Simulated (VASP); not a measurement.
# MgO (Fm-3m) in VASP: a series of runs, part 2 of 2

VASP 6.6.1.

**5. Relaxation of cell and atoms, LDA**

File INCAR:

```
SYSTEM = MgO
PREC     = Accurate       ! precision mode
ENCUT    = 600            ! plane-wave cutoff, eV
EDIFF    = 1E-6           ! SCF threshold, eV
ISMEAR   = 0              ! smearing method
SIGMA    = 0.02           ! smearing width, eV
LREAL    = .False.        ! projectors in reciprocal space
LASPH    = .True.         ! aspherical terms in the spheres
NELM     = 60             ! most SCF steps
ALGO     = Normal         ! electronic algorithm
ISIF     = 3              ! what is computed and relaxed
LWAVE    = .False.        ! write WAVECAR
LCHARG   = .False.        ! write CHGCAR
GGA      = CA             ! functional
IBRION   = 2              ! ionic algorithm
NSW      = 70             ! ionic steps
EDIFFG   = -0.005         ! ionic threshold
```

File KPOINTS:

```
regular mesh
0
Gamma
  10 10 10
  0 0 0
```

File POSCAR:

```
MgO
1.0
    0.0000000000      2.1085000000      2.1085000000
    2.1085000000      0.0000000000      2.1085000000
    2.1085000000      2.1085000000      0.0000000000
Mg O
1 1
Direct
    0.0000000000      0.0000000000      0.0000000000
    0.5000000000      0.5000000000      0.5000000000
```

Potentials or basis: VASP PAW LDA potentials, release 64 (Mg, O).

Started as:

```console
> cat potpaw_LDA.64/Mg/POTCAR potpaw_LDA.64/O/POTCAR > POTCAR
> mpirun -np 1 vasp_std > vasp.out
```

OUTCAR:

```text
SYSTEM = MgO
   PREC = Accurate
   ENCUT = 600
   EDIFF = 1E-6
   ISMEAR = 0
   LREAL = .False.
   LASPH = .True.
   NELM = 60
   ISIF = 3
   GGA = CA
   IBRION = 2
   NSW = 70
   EDIFFG = -0.005

 ion  position               nearest neighbor table
   1  0.000  0.000  0.000-   2 2.11   2 2.11   2 2.11   2 2.11   2 2.11   2 2.11
   2  0.500  0.500  0.500-   1 2.11   1 2.11   1 2.11   1 2.11   1 2.11   1 2.11

  LATTYP: Found a face centered cubic cell.
 ALAT       =     4.2170000000

  Lattice vectors:

 A1 = (   0.0000000000,   2.1085000000,   2.1085000000)
 A2 = (   2.1085000000,   0.0000000000,   2.1085000000)
 A3 = (   2.1085000000,   2.1085000000,   0.0000000000)

Analysis of symmetry for initial positions (statically):
=====================================================================
 Subroutine PRICEL returns:
 Original cell was already a primitive cell.

 Routine SETGRP: Setting up the symmetry group for a
 face centered cubic supercell.

 Subroutine GETGRP returns: Found 48 space group operations
 (whereof 48 operations were pure point group operations)
 out of a pool of 48 trial point group operations.

The static configuration has the point symmetry O_h .

Analysis of symmetry for dynamics (positions and initial velocities):
=====================================================================
 Subroutine PRICEL returns:
 Original cell was already a primitive cell.

 Routine SETGRP: Setting up the symmetry group for a
 face centered cubic supercell.

 Subroutine GETGRP returns: Found 48 space group operations
 (whereof 48 operations were pure point group operations)
 out of a pool of 48 trial point group operations.

The dynamic configuration has the point symmetry O_h .

 Subroutine INISYM returns: Found 48 space group operations
 (whereof 48 operations are pure point group operations),
 and found     1 'primitive' translations

----------------------------------------------------------------------------------------

                                     Primitive cell

  volume of cell :      18.7478

  direct lattice vectors                    reciprocal lattice vectors
     0.000000000  2.108500000  2.108500000    -0.237135404  0.237135404  0.237135404
     2.108500000  0.000000000  2.108500000     0.237135404 -0.237135404  0.237135404
     2.108500000  2.108500000  0.000000000     0.237135404  0.237135404 -0.237135404

  length of vectors
     2.981869296  2.981869296  2.981869296     0.410730569  0.410730569  0.410730569

  position of ions in fractional coordinates (direct lattice)
     0.000000000  0.000000000  0.000000000
     0.500000000  0.500000000  0.500000000

  ion indices of the primitive-cell ions
   primitive index   ion index
                 1           1
                 2           2

----------------------------------------------------------------------------------------

 KPOINTS: regular mesh

Automatic generation of k-mesh.
 Grid dimensions read from file:
 generate k-points for:   10   10   10

 Generating k-lattice:

[... 46 lines left out ...]
   dimension x,y,z NGX =    24 NGY =   24 NGZ =   24
   dimension x,y,z NGXF=    48 NGYF=   48 NGZF=   48
   ions per type =               1   1
   NGX,Y,Z   is equivalent  to a cutoff of  13.38, 13.38, 13.38 a.u.
   NGXF,Y,Z  is equivalent  to a cutoff of  26.76, 26.76, 26.76 a.u.
 SYSTEM =  MgO
   PREC   = accura    normal or accurate (medium, high low for compatibility)
   ISTART =      0    job   : 0-new  1-cont  2-samecut
   ICHARG =      2    charge: 1-file 2-atom 10-const
   ISPIN  =      1    spin polarized calculation?
   LNONCOLLINEAR =      F non collinear calculations
   LSORBIT =      F    spin-orbit coupling
   LASPH  =      T    aspherical Exc in radial PAW
   ENCUT  =  600.0 eV  44.10 Ry    6.64 a.u.   5.96  5.96  5.96*2*pi/ulx,y,z
   NELM   =     60;   NELMIN=  2; NELMDL= -5     # of ELM steps
   EDIFF  = 0.1E-05   stopping-criterion for ELM
   LREAL  =      F    real-space projection
   EDIFFG = -.5E-02   stopping-criterion for IOM
   NSW    =     70    number of steps for IOM
   IBRION =      2    ionic relax: 0-MD 1-quasi-New 2-CG
   NFREE  =      1    steps in history (QN), initial steepest desc. (CG)
   ISIF   =      3    stress and relaxation
   ISYM   =      2    0-nonsym 1-usesym 2-fastsym
   POTIM  = 0.5000    time-step for ionic-motion
   TEBEG  =    0.0;   TEEND  =   0.0 temperature during run
   PSTRESS=    0.0 pullay stress
   NELECT =       8.0000    total number of electrons
   NUPDOWN=      -1.0000    fix difference up-down
   EMIN   =  10.00;   EMAX   =-10.00  energy-range for DOS
   EFERMI =   0.00;   METHOD = LEGACY
   ISMEAR =     0;   SIGMA  =   0.02  broadening in eV -4-tet -1-fermi 0-gaus
   EFERMI_NEDOS =   21; number of points for ismear=-14 and -15
   IALGO  =     38    algorithm
   IMIX   =      4    mixing-type and parameters
     AMIX     =   0.40;   BMIX     =  1.00
     AMIX_MAG =   1.60;   BMIX_MAG =  1.00
  volume/ion in A,a.u.               =       9.37        63.26
  Fermi-wavevector in a.u.,A,eV,Ry     =   1.232503  2.329092 20.668107  1.519063
  Thomas-Fermi vector in A             =   2.367270
   LORBIT       =      0    0 simple, 1 ext, 2 COOP (PROOUT), +10 PAW based schemes
   GGA     = CA    functional components
   LHFCALC =     F    Hartree Fock is set to
   AEXX    =    0.0000 exact exchange contribution
   IVDW    =     0    specifies the selected vdW correction
   LEPSILON=     F    determine dielectric tensor
   LRPA    =     F    only Hartree local field effects (RPA)
 conjugate gradient relaxation of ions
 non-spin polarized calculation
 Gauss-broadening in eV      SIGMA  =   0.02
  energy-cutoff  :      600.00
  volume of cell :       18.75
 maximum number of plane-waves:       636
   NGX = 11   NGY = 11   NGZ = 11

--------------------------------------- Ionic step        1  -------------------------------------------

 number of electron       8.0000005 magnetization

 Free energy of the ion-electron system (eV)
  ---------------------------------------------------
  ext. energy  EPLUGINS =         0.00000000
  ---------------------------------------------------
  free energy    TOTEN  =       -13.42485493 eV

  energy without entropy =      -13.42485493  energy(sigma->0) =      -13.42485493

------------------------ aborting loop because EDIFF is reached ----------------------------------------

  FORCE on cell =-STRESS in cart. coord.  units (eV):
  Direction    XX          YY          ZZ          XY          YZ          ZX
  --------------------------------------------------------------------------------------
  -------------------------------------------------------------------------------------
  Total       -0.9896100     -0.9896100     -0.9896100      0.0000000      0.0000000     -0.0000000
  in kB      -84.5714648    -84.5714648    -84.5714648      0.0000000      0.0000000     -0.0000000
  external PRESSURE =     -84.5714648 kB  Pullay stress =       0.0000000 kB
[... 59 lines left out ...]
--------------------------------------- Ionic step        3  -------------------------------------------

 number of electron       7.9999999 magnetization

 Free energy of the ion-electron system (eV)
  ---------------------------------------------------
  ext. energy  EPLUGINS =         0.00000000
  ---------------------------------------------------
  free energy    TOTEN  =       -13.45157911 eV

  energy without entropy =      -13.45157911  energy(sigma->0) =      -13.45157911

 E-fermi :   3.3998     XC(G=0): -11.8321

 val. band max:        3.2629407608   @ k =   0.0000   0.0000   0.0000
 cond. band min:       8.4181918708   @ k =   0.0000   0.0000   0.0000
 fundamental gap:      5.1552511100
 Fermi energy:         3.3998470893

 k-point     1 :       0.0000    0.0000    0.0000
  band No.  band energies     occupation
      1     -14.0045      2.00000
      2       3.2629      2.00000
      3       3.2629      2.00000
      4       3.2629      2.00000
      5       8.4182      0.00000
      6      19.0591      0.00000
      7      19.0591      0.00000
      8      19.0591      0.00000
[... 243 lines left out ...]
 k-point    24 :       0.4000    0.3000    0.0000
  band No.  band energies     occupation
      1     -12.5857      2.00000
      2      -0.5311      2.00000
      3       1.8591      2.00000
      4       2.0968      2.00000
      5      13.0444      0.00000
      6      13.4762      0.00000
      7      17.1158      0.00000
      8      21.7739      0.00000

 [... further k-points ...]

------------------------ aborting loop because EDIFF is reached ----------------------------------------

  FORCE on cell =-STRESS in cart. coord.  units (eV):
  Direction    XX          YY          ZZ          XY          YZ          ZX
  --------------------------------------------------------------------------------------
  -------------------------------------------------------------------------------------
  Total        0.0023872      0.0023872      0.0023872      0.0000000      0.0000000      0.0000000
  in kB        0.2150991      0.2150991      0.2150991      0.0000000      0.0000000      0.0000000
  external PRESSURE =       0.2150991 kB  Pullay stress =       0.0000000 kB
[... 17 lines left out ...]
  FREE ENERGIE OF THE ION-ELECTRON SYSTEM (eV)
  ---------------------------------------------------
  free  energy   TOTEN  =       -13.4515791071 eV

  energy  without entropy=      -13.4515791071  energy(sigma->0) =      -13.45157911

 reached required accuracy - stopping structural energy minimisation
```

Wall time 15 s (1 thread of Intel Xeon Platinum 8375C at 2.90GHz (Ice Lake), shared host); peak memory 0.14 GiB.

Results:

| Item | Value |
| --- | --- |
| Free energy | -13.4516 eV |
| Relaxed volume | 8.89 Å³/atom |
| Relaxed cell | a = 2.930 Å, b = 2.930 Å, c = 2.930 Å, α = 60.00°, β = 60.00°, γ = 60.00° |
| Space group after relaxing (to 0.1 Å) | Fm-3m (No. 225) |
| Energy gained by relaxing | 13.4 meV/atom |
| Ionic steps | 3 |
| Pressure after relaxing | 0.0 GPa |
| Band gap on the k mesh | 5.16 eV |

The path:
```csv
step,energy change (eV),largest force (eV/Å),pressure (GPa),volume (Å³)
1,0.0000,0.0000,-8.46,18.75
2,-0.0228,0.0000,3.67,17.44
3,-0.0267,0.0000,0.02,17.78
```

Final structure:
```
Mg O
1.0
     0.00000    2.07163    2.07163
     2.07163    0.00000    2.07163
     2.07163    2.07163    0.00000
Mg O
1 1
Cartesian
  0.0000 0.0000 0.0000
  2.0716 2.0716 2.0716
```

LDA usually gives volumes a few per cent too small. Zero-point motion and thermal expansion aren't in these numbers.

**6. Overview**

| task | level | potentials or basis | cell | cutoff (eV) | smearing | gap on the mesh (eV) | pressure (GPa) | relaxed volume (Å³/atom) |
| --- | --- | --- | --- | --- | --- | --- | --- | --- |
| single point | PBEsol | VASP PAW PBE potentials, release 64 (Mg, O) | a = 2.980 Å, angles 60.0°, 2 atoms | 520 | gaussian 0.02 eV | 4.61 | -0.6 | - |
| single point | r2SCAN | VASP PAW PBE potentials, release 64 (Mg, O) | a = 2.980 Å, angles 60.0°, 2 atoms | 520 | gaussian 0.02 eV | 5.58 | -2.4 | - |
| relaxation of cell and atoms | PBEsol | VASP PAW PBE potentials, release 64 (Mg, O) | relaxed from a = 2.982 Å, angles 60.0°, 2 atoms | 600 | gaussian 0.1 eV | 4.66 | 0.0 | 9.31 |
| relaxation of cell and atoms | LDA | VASP PAW LDA potentials, release 64 (Mg, O) | relaxed from a = 2.982 Å, angles 60.0°, 2 atoms | 600 | gaussian 0.02 eV | 5.16 | 0.0 | 8.89 |

Alike in all rows: no spin polarisation; k mesh 10 × 10 × 10.

Caveats: the PAW data sets were made with another functional, which shifts forces and pressure a little (at least some runs).

Total energies depend on the potentials used, so only differences within one code and one set of settings carry meaning.

**7. Comparison with measurements**

Step 2. A measured gap of MgO is 7.83 eV (quoted in “Electronic structure of alkaline earth and post-transition metal oxides”, 2009, arxiv:0908.1581); the calculated 4.61 eV misses it by -3.22 eV. The value is that of PBEsol, without temperature or zero-point motion. Semilocal functionals fall short of measured gaps as a rule.
